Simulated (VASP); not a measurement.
# Fe (Fm-3m) in VASP: further runs

Runs on Fe. Level: r2SCAN. Tasks: single point.

All numbers are computed with VASP 6.6.1; they aren't measurements. Logs are shortened: lines on timing, memory, paths and dates and some standing lists are left out, and cuts for length are marked.

**1. The cell of the first run**

It takes space group Fm-3m (No. 225, cubic). The conventional cell has a = 3.569 Å, b = 3.569 Å, c = 3.569 Å, α = 90.00°, β = 90.00°, γ = 90.00°. Within 3.3 Å of Fe (site symmetry m-3m) lie 12 Fe at 2.52 Å.

This isn't the form of Fe at room conditions, which is bcc.

**2. Single point, r2SCAN**

POSCAR reads:

```
Fe
1.0
    0.0000000000      1.7845000000      1.7845000000
    3.5690000000      0.0000000000      3.5690000000
    1.7845000000      1.7845000000      0.0000000000
Fe
2
Direct
    0.0000000000      0.0000000000      0.0000000000
    0.0000000000      0.5000000000      0.0000000000
```

INCAR.step1 reads:

```
  PREC = Accurate
  ENCUT = 520
  ISMEAR = -1
  SIGMA = 0.1
  LREAL = F
  LASPH = T
  NELM = 80
  NBANDS = 15
  GGA = PE
  ALGO = Normal
  EDIFF = 1E-4
  LWAVE = T
  LCHARG = F
```

INCAR.step2 reads:

```
  PREC = Accurate
  ENCUT = 520
  EDIFF = 1E-6
  ISMEAR = -1
  SIGMA = 0.1
  LREAL = F
  LASPH = T
  NELM = 80
  ALGO = Normal
  ISIF = 2
  LWAVE = F
  LCHARG = T
  METAGGA = R2SCAN
  LMIXTAU = T
  LELF = T
  LVHAR = T
  NBANDS = 15
  ISTART = 1
```

KPOINTS reads:

```
Automatic mesh
0
Gamma
  12 6 12
```

Potentials or basis: VASP PAW PBE potentials, release 64 (Fe).

Launch:

```sh
$ cat potpaw_PBE.64/Fe/POTCAR > POTCAR
$ cp INCAR.step1 INCAR
$ mpirun -np 1 vasp_std > vasp.out
$ cp INCAR.step2 INCAR
$ mpirun -np 1 vasp_std > vasp.out
```

OUTCAR:

```text
PREC = Accurate
   ENCUT = 520
   EDIFF = 1E-6
   ISMEAR = -1
   LREAL = F
   LASPH = T
   NELM = 80
   ISIF = 2
   METAGGA = R2SCAN
   ISTART = 1

 ion  position               nearest neighbor table
   1  0.000  0.000  0.000-   2 2.52   2 2.52   2 2.52   2 2.52   2 2.52   2 2.52
   2  0.000  0.500  0.000-   1 2.52   1 2.52   1 2.52   1 2.52   1 2.52   1 2.52

  LATTYP: Found a trigonal (rhomboedric) cell.
 ALAT       =     4.3711144460
 COS(alpha) =     0.8333333333

  Lattice vectors:

 A1 = (   1.7845000000,  -3.5690000000,   1.7845000000)
 A2 = (   3.5690000000,  -1.7845000000,   1.7845000000)
 A3 = (   1.7845000000,  -1.7845000000,   3.5690000000)

Analysis of symmetry for initial positions (statically):
=====================================================================
 Subroutine PRICEL returns following result:

  LATTYP: Found a face centered cubic cell.
 ALAT       =     3.5690000000

  Lattice vectors:

 A1 = (   0.0000000000,   1.7845000000,   1.7845000000)
 A2 = (   1.7845000000,   0.0000000000,   1.7845000000)
 A3 = (   1.7845000000,   1.7845000000,   0.0000000000)

   2 primitive cells build up your supercell.

 Routine SETGRP: Setting up the symmetry group for a
 trigonal (rhombohedral) supercell.

 Subroutine GETGRP returns: Found 12 space group operations
 (whereof 12 operations were pure point group operations)
 out of a pool of 12 trial point group operations.

The static configuration has the point symmetry D_3d.

Analysis of symmetry for dynamics (positions and initial velocities):
=====================================================================
 Subroutine PRICEL returns following result:

  LATTYP: Found a face centered cubic cell.
 ALAT       =     3.5690000000

  Lattice vectors:

 A1 = (   0.0000000000,   1.7845000000,   1.7845000000)
 A2 = (   1.7845000000,   0.0000000000,   1.7845000000)
 A3 = (   1.7845000000,   1.7845000000,   0.0000000000)

   2 primitive cells build up your supercell.

 Routine SETGRP: Setting up the symmetry group for a
 trigonal (rhombohedral) supercell.

 Subroutine GETGRP returns: Found 12 space group operations
 (whereof 12 operations were pure point group operations)
 out of a pool of 12 trial point group operations.

The dynamic configuration has the point symmetry D_3d.

 Subroutine INISYM returns: Found 12 space group operations
 (whereof 12 operations are pure point group operations),
 and found     2 'primitive' translations

----------------------------------------------------------------------------------------

                                     Primitive cell

  volume of cell :      11.3653

  direct lattice vectors                    reciprocal lattice vectors
     0.000000000  1.784500000  1.784500000    -0.280190530  0.280190530  0.280190530
     1.784500000  0.000000000  1.784500000     0.280190530 -0.280190530  0.280190530
     1.784500000  1.784500000  0.000000000     0.280190530  0.280190530 -0.280190530

  length of vectors
     2.523664102  2.523664102  2.523664102     0.485304233  0.485304233  0.485304233

  position of ions in fractional coordinates (direct lattice)
     0.000000000  0.000000000  0.000000000

  ion indices of the primitive-cell ions
   primitive index   ion index
                 1           1

----------------------------------------------------------------------------------------

 KPOINTS: Automatic mesh

Automatic generation of k-mesh.
 Grid dimensions read from file:
 generate k-points for:   12    6   12

 Generating k-lattice:

  Cartesian coordinates                     Fractional coordinates (reciprocal lattice)
    -0.023349211  0.023349211  0.023349211     0.083333333  0.000000000  0.000000000
     0.023349211 -0.023349211  0.023349211     0.000000000  0.166666667  0.000000000
     0.023349211  0.023349211 -0.023349211     0.000000000  0.000000000  0.083333333

  Length of vectors
     0.040442019  0.040442019  0.040442019

  Shift w.r.t. Gamma in fractional coordinates (k-lattice)
     0.000000000  0.000000000  0.000000000

 -----------------------------------------------------------------------------
|                                                                             |
|           W    W    AA    RRRRR   N    N  II  N    N   GGGG   !!!           |
|           W    W   A  A   R    R  NN   N  II  NN   N  G    G  !!!           |
|           W    W  A    A  R    R  N N  N  II  N N  N  G       !!!           |
|           W WW W  AAAAAA  RRRRR   N  N N  II  N  N N  G  GGG   !            |
|           WW  WW  A    A  R   R   N   NN  II  N   NN  G    G                |
|           W    W  A    A  R    R  N    N  II  N    N   GGGG   !!!           |
|                                                                             |
|     Your reciprocal lattice and k-lattice belong to different lattice       |
|     classes:                                                                |
[... 34 lines left out ...]
   PREC   = accura    normal or accurate (medium, high low for compatibility)
   ISTART =      1    job   : 0-new  1-cont  2-samecut
   ICHARG =      0    charge: 1-file 2-atom 10-const
   ISPIN  =      1    spin polarized calculation?
   LNONCOLLINEAR =      F non collinear calculations
   LSORBIT =      F    spin-orbit coupling
   LASPH  =      T    aspherical Exc in radial PAW
   ENCUT  =  520.0 eV  38.22 Ry    6.18 a.u.   4.69  9.38  4.69*2*pi/ulx,y,z
   NELM   =     80;   NELMIN=  2; NELMDL=  0     # of ELM steps
   EDIFF  = 0.1E-05   stopping-criterion for ELM
   LREAL  =      F    real-space projection
   EDIFFG = 0.1E-04   stopping-criterion for IOM
   NSW    =      0    number of steps for IOM
   IBRION =     -1    ionic relax: 0-MD 1-quasi-New 2-CG
   NFREE  =      0    steps in history (QN), initial steepest desc. (CG)
   ISIF   =      2    stress and relaxation
   ISYM   =      2    0-nonsym 1-usesym 2-fastsym
   POTIM  = 0.5000    time-step for ionic-motion
   TEBEG  =    0.0;   TEEND  =   0.0 temperature during run
   PSTRESS=    0.0 pullay stress
   NELECT =      16.0000    total number of electrons
   NUPDOWN=      -1.0000    fix difference up-down
   EMIN   =  10.00;   EMAX   =-10.00  energy-range for DOS
   EFERMI =   0.00;   METHOD = LEGACY
   ISMEAR =    -1;   SIGMA  =   0.10  broadening in eV -4-tet -1-fermi 0-gaus
   EFERMI_NEDOS =   21; number of points for ismear=-14 and -15
   IALGO  =     38    algorithm
   IMIX   =      4    mixing-type and parameters
     AMIX     =   0.40;   BMIX     =  1.00
     AMIX_MAG =   1.60;   BMIX_MAG =  1.00
  volume/ion in A,a.u.               =      11.37        76.70
  Fermi-wavevector in a.u.,A,eV,Ry     =   1.456280  2.751971 28.854583  2.120752
  Thomas-Fermi vector in A             =   2.573217
   LORBIT       =      0    0 simple, 1 ext, 2 COOP (PROOUT), +10 PAW based schemes
   METAGGA = R2SCAN    functional components
   LHFCALC =     F    Hartree Fock is set to
   AEXX    =    0.0000 exact exchange contribution
   IVDW    =     0    specifies the selected vdW correction
   LEPSILON=     F    determine dielectric tensor
   LRPA    =     F    only Hartree local field effects (RPA)
 non-spin polarized calculation
  energy-cutoff  :      520.00
  volume of cell :       22.73
 maximum number of plane-waves:       633
   NGX =  9   NGY = 19   NGZ =  9

 number of electron      15.9999992 magnetization

 Free energy of the ion-electron system (eV)
  ---------------------------------------------------
  ext. energy  EPLUGINS =         0.00000000
  ---------------------------------------------------
  free energy    TOTEN  =       -26.96790251 eV

  energy without entropy =      -26.84912390  energy(sigma->0) =      -26.90851320

 E-fermi :   5.5318     XC(G=0): -14.3130

 val. band max:        5.5057687415   @ k =   0.0833   0.1667   0.0000
 cond. band min:       5.5400486586   @ k =   0.3333   0.1667   0.0000
 fundamental gap:      0.0342799171
 Fermi energy:         5.5317528686

 k-point     1 :       0.0000    0.0000    0.0000
  band No.  band energies     occupation
      1      -3.1708      2.00000
      2       1.0696      2.00000
      3       4.0151      2.00000
      4       4.0151      2.00000
      5       4.1096      2.00000
      6       4.1096      2.00000
      7       4.1096      2.00000
      8       5.4473      1.39874
      9       5.4473      1.39874
     10       5.6256      0.56224
     11       6.4046      0.00032
     12       6.4046      0.00032
     13      13.1909      0.00000
     14      27.5713      0.00000
[... 401 lines left out ...]
      2       2.4094      2.00000
      3       2.5496      2.00000
      4       3.0235      2.00000
      5       3.7687      2.00000
      6       4.1293      2.00000
      7       4.8011      1.99866
      8       5.2782      1.85316
      9       5.8968      0.05063
     10       6.0812      0.00819
     11       6.0967      0.00701
     12      11.6427      0.00000
     13      14.3292      0.00000
     14      17.7127      0.00000
     15      20.6287      0.00000

 [... further k-points ...]

------------------------ aborting loop because EDIFF is reached ----------------------------------------

  FORCE on cell =-STRESS in cart. coord.  units (eV):
  Direction    XX          YY          ZZ          XY          YZ          ZX
  --------------------------------------------------------------------------------------
  -------------------------------------------------------------------------------------
  Total       -4.3348406     -4.3348406     -4.3348406      0.0000245      0.0000245     -0.0000245
  in kB     -305.5442180   -305.5442180   -305.5442180      0.0017273      0.0017273     -0.0017273
  external PRESSURE =    -305.5442180 kB  Pullay stress =       0.0000000 kB

 VOLUME and BASIS-vectors are now :
 -----------------------------------------------------------------------------
  energy-cutoff  :      520.00
  volume of cell :       22.73
      direct lattice vectors                 reciprocal lattice vectors
     0.000000000  1.784500000  1.784500000    -0.280190530  0.280190530  0.280190530
     3.569000000  0.000000000  3.569000000     0.140095265 -0.140095265  0.140095265
     1.784500000  1.784500000  0.000000000     0.280190530  0.280190530 -0.280190530

 POSITION                                       TOTAL-FORCE (eV/Angst)
 -----------------------------------------------------------------------------------
      0.00000      0.00000      0.00000        -0.000000     -0.000000      0.000000
      1.78450      0.00000      1.78450         0.000000      0.000000     -0.000000
 -----------------------------------------------------------------------------------
    total drift:                               -0.000000      0.000000     -0.000000

  FREE ENERGIE OF THE ION-ELECTRON SYSTEM (eV)
  ---------------------------------------------------
  free  energy   TOTEN  =       -26.9679025082 eV

  energy  without entropy=      -26.8491238984  energy(sigma->0) =      -26.90851320
```

It took 84 s on 1 thread of Intel Xeon Platinum 8488C (Sapphire Rapids), shared host; peak memory 0.16 GiB.

What came out:

* Free energy: -26.9679 eV
* Pressure: -30.6 GPa
* Band gap on the k mesh: zero (bands 8 and 9 overlap by 1.50 eV)

Levels at points of the mesh, in eV from the Fermi level:
```
           k point  band 4  band 5  band 6  band 7  band 8  band 9  band 10  band 11  band 12  band 13
(0.00, 0.00, 0.00)   -1.52   -1.42   -1.42   -1.42   -0.08   -0.08     0.09     0.87     0.87     7.66
(0.50, 0.00, 0.00)   -1.52   -1.52    0.09    0.82    0.87    0.87     1.13     1.13     3.04     7.66
(0.00, 0.50, 0.00)   -1.93   -1.19   -1.19   -1.19   -1.19    0.04     0.04     0.04     0.04    15.77
(0.50, 0.50, 0.00)   -2.92   -1.50   -1.50   -0.42   -0.42    0.94     0.94     3.59     3.59     9.95
```

Caveat: the cell stands under tension; the PAW data sets were made with another functional, which shifts forces and pressure a little; the run has no spin polarisation. Spin polarisation is off, so any magnetic state and its effect on volume and gap are missing.

**3. Single point, r2SCAN, collinear spin, ferromagnetic start**

POSCAR is that of step 2.

INCAR.step1 reads:

```
SYSTEM = Fe
PREC = Accurate ; ENCUT = 520
ISMEAR = -1 ; SIGMA = 0.1
LREAL = .False. ; LASPH = .True.
NELM = 150 ; ISPIN = 2
MAGMOM = 4 4 ; LMAXMIX = 4
NBANDS = 19 ; GGA = PE
ALGO = Normal ; EDIFF = 1E-4
LWAVE = .True. ; LCHARG = .False.
```

INCAR.step2 reads:

```
SYSTEM = Fe
PREC = Accurate ; ENCUT = 520
EDIFF = 1E-6 ; ISMEAR = -1
SIGMA = 0.1 ; LREAL = .False.
LASPH = .True. ; NELM = 150
ALGO = Normal ; ISIF = 2
LWAVE = .False. ; LCHARG = .False.
ISPIN = 2 ; MAGMOM = 4 4
LORBIT = 11 ; LMAXMIX = 4
METAGGA = R2SCAN ; LMIXTAU = .True.
NBANDS = 19 ; ISTART = 1
```

KPOINTS reads:

```
regular mesh
0
Gamma
  12 6 12
  0 0 0
```

Potentials or basis: VASP PAW PBE potentials, release 64 (Fe).

Launch:

```sh
$ cat potpaw_PBE.64/Fe/POTCAR > POTCAR
$ cp INCAR.step1 INCAR
$ mpirun -np 1 vasp_std > vasp.out
$ cp INCAR.step2 INCAR
$ mpirun -np 1 vasp_std > vasp.out
```

Wall time 3.6 min (1 thread of Intel Xeon Platinum 8488C (Sapphire Rapids), shared host); peak memory 0.2 GiB.

It converged, with:

| Property | Result |
| --- | --- |
| Free energy | -28.4899 eV |
| Pressure | 12.5 GPa |
| Net moment | 5.47 μB per cell |
| Site moments | Fe +2.77 μB |
| Valence electrons inside the program's atomic spheres | Fe 7.28 |

Levels at points of the mesh, in eV from the Fermi level:
Spin up:
```tsv
k point	band 8	band 9	band 10	band 11	band 12	band 13	band 14	band 15
(0.00, 0.00, 0.00)	-2.40	-2.40	-1.36	-1.36	-0.39	6.15	21.54	23.00
(0.50, 0.00, 0.00)	-1.36	-1.04	-1.04	-0.39	2.45	6.15	9.58	14.87
(0.00, 0.50, 0.00)	-3.26	-2.19	-2.19	-2.19	-2.19	14.69	14.69	23.20
(0.50, 0.50, 0.00)	-2.61	-1.28	-1.28	2.21	2.21	8.77	8.77	14.76
```
Spin down:
```
           k point  band 1  band 2  band 3  band 4  band 5  band 6  band 7  band 8  band 9  band 10
(0.00, 0.00, 0.00)   -9.62   -4.12   -0.82    0.02    0.02    0.02    0.17    0.17    2.14     2.14
(0.50, 0.00, 0.00)   -4.12   -3.69   -2.88   -0.82    0.17    0.17    2.29    2.89    2.89     2.92
(0.00, 0.50, 0.00)   -7.21   -7.21   -0.90   -0.90    0.40    0.40    0.40    0.40    2.11     2.11
(0.50, 0.50, 0.00)   -3.25   -3.25   -2.19   -2.19   -0.48   -0.48    1.41    1.41    2.96     2.96
```

Caveat: the cell stands under pressure; the PAW data sets were made with another functional, which shifts forces and pressure a little.

**4. Single point, r2SCAN, collinear spin, antiferromagnetic start**

POSCAR is that of step 3.

INCAR.step1 reads:

```
SYSTEM = Fe
PREC     = Accurate       ! precision mode
ENCUT    = 520            ! plane-wave cutoff, eV
ISMEAR   = -1             ! smearing method
SIGMA    = 0.1            ! smearing width, eV
LREAL    = .FALSE.        ! projectors in reciprocal space
LASPH    = .TRUE.         ! aspherical terms in the spheres
NELM     = 150            ! most SCF steps
ISPIN    = 2              ! spin polarisation
MAGMOM   = 4 -4           ! initial moments
LMAXMIX  = 4              ! l up to which the mixer works
NBANDS   = 19             ! bands
GGA      = PE             ! functional
ALGO     = Normal         ! electronic algorithm
EDIFF    = 1E-4           ! SCF threshold, eV
LWAVE    = .TRUE.         ! write WAVECAR
LCHARG   = .FALSE.        ! write CHGCAR
```

INCAR.step2 reads:

```
SYSTEM = Fe
PREC     = Accurate       ! precision mode
ENCUT    = 520            ! plane-wave cutoff, eV
EDIFF    = 1E-7           ! SCF threshold, eV
ISMEAR   = -1             ! smearing method
SIGMA    = 0.1            ! smearing width, eV
LREAL    = .FALSE.        ! projectors in reciprocal space
LASPH    = .TRUE.         ! aspherical terms in the spheres
NELM     = 150            ! most SCF steps
ALGO     = Normal         ! electronic algorithm
ISIF     = 2              ! what is computed and relaxed
LWAVE    = .FALSE.        ! write WAVECAR
LCHARG   = .FALSE.        ! write CHGCAR
ISPIN    = 2              ! spin polarisation
MAGMOM   = 4 -4           ! initial moments
LORBIT   = 11             ! projections on sites
LMAXMIX  = 4              ! l up to which the mixer works
METAGGA  = R2SCAN         ! meta-GGA
LMIXTAU  = .TRUE.       
NBANDS   = 19             ! bands
ISTART   = 1
```

KPOINTS reads:

```
Automatic mesh
0
G
  12 6 12
  0 0 0
```

Launch:

```sh
$ cat potpaw_PBE.64/Fe/POTCAR > POTCAR
$ cp INCAR.step1 INCAR
$ mpirun -np 1 vasp_std > vasp.out
$ cp INCAR.step2 INCAR
$ mpirun -np 1 vasp_std > vasp.out
```

Wall time 5 min (1 thread of Intel Xeon Platinum 8488C (Sapphire Rapids), shared host); peak memory 0.2 GiB.

Results (log left out):

| Item | Value |
| --- | --- |
| Free energy | -27.9156 eV |
| Pressure | 3.2 GPa |
| Band gap on the k mesh | zero (filled and empty bands overlap) |
| Net moment | 0.00 μB per cell |
| Site moments | Fe +2.52, -2.52 μB |
| Valence electrons inside the program's atomic spheres | Fe 7.27 |

Stress tensor (GPa, compression positive):
```
 3.23 -5.20  5.20
-5.20  3.23 -5.20
 5.20 -5.20  3.23
```

Levels at points of the mesh, in eV from the Fermi level:
Spin up:
| k point | band 5 | band 6 | band 7 | band 8 | band 9 | band 10 | band 11 | band 12 |
| --- | --- | --- | --- | --- | --- | --- | --- | --- |
| (0.00, 0.00, 0.00) | -2.43 | -2.43 | -1.79 | -0.59 | 0.32 | 0.32 | 1.92 | 1.92 |
| (0.50, 0.00, 0.00) | -1.59 | -1.07 | -0.55 | 0.30 | 1.32 | 1.67 | 2.41 | 2.52 |
| (0.00, 0.50, 0.00) | -3.04 | -2.21 | -2.21 | -1.37 | 0.09 | 0.09 | 1.71 | 1.71 |
| (0.50, 0.50, 0.00) | -2.62 | -2.24 | -1.06 | -0.85 | 1.12 | 2.27 | 2.51 | 4.09 |
Spin down:
```csv
k point,band 4,band 5,band 6,band 7,band 8,band 9,band 10,band 11,band 12,band 13
"(0.00, 0.00, 0.00)",-3.10,-2.43,-2.43,-1.79,-0.59,0.32,0.32,1.92,1.92,7.27
"(0.50, 0.00, 0.00)",-2.88,-1.59,-1.07,-0.55,0.30,1.32,1.67,2.41,2.52,7.36
"(0.00, 0.50, 0.00)",-3.04,-3.04,-2.21,-2.21,-1.37,0.09,0.09,1.71,1.71,14.99
"(0.50, 0.50, 0.00)",-3.20,-2.62,-2.24,-1.06,-0.85,1.12,2.27,2.51,4.09,8.97
```

Caveat: the cell stands under pressure; the antiferromagnetic order is the one typed at the start, and another may lie lower; the PAW data sets were made with another functional, which shifts forces and pressure a little.

**5. The runs side by side**

```csv
spin,gap on the mesh (eV),pressure (GPa),moment (μB)
off,none,-30.6,-
"collinear, ferromagnetic start",none,12.5,5.47
"collinear, antiferromagnetic start",none,3.2,0.00
```

Alike in all rows: task single point; level r2SCAN; potentials or basis VASP PAW PBE potentials, release 64 (Fe); cell as given; k mesh 12 × 6 × 12; cutoff (eV) 520; smearing fermi-dirac 0.1 eV.

Caveats: the PAW data sets were made with another functional, which shifts forces and pressure a little; the cell stands under pressure (at least some runs); the cell stands under tension (at least some runs); the antiferromagnetic order is the one typed at the start, and another may lie lower (at least some runs).

Absolute energies hang on the potentials; compare differences alone.

The gap in the log of VASP goes by the Fermi energy; the results here count the filled bands.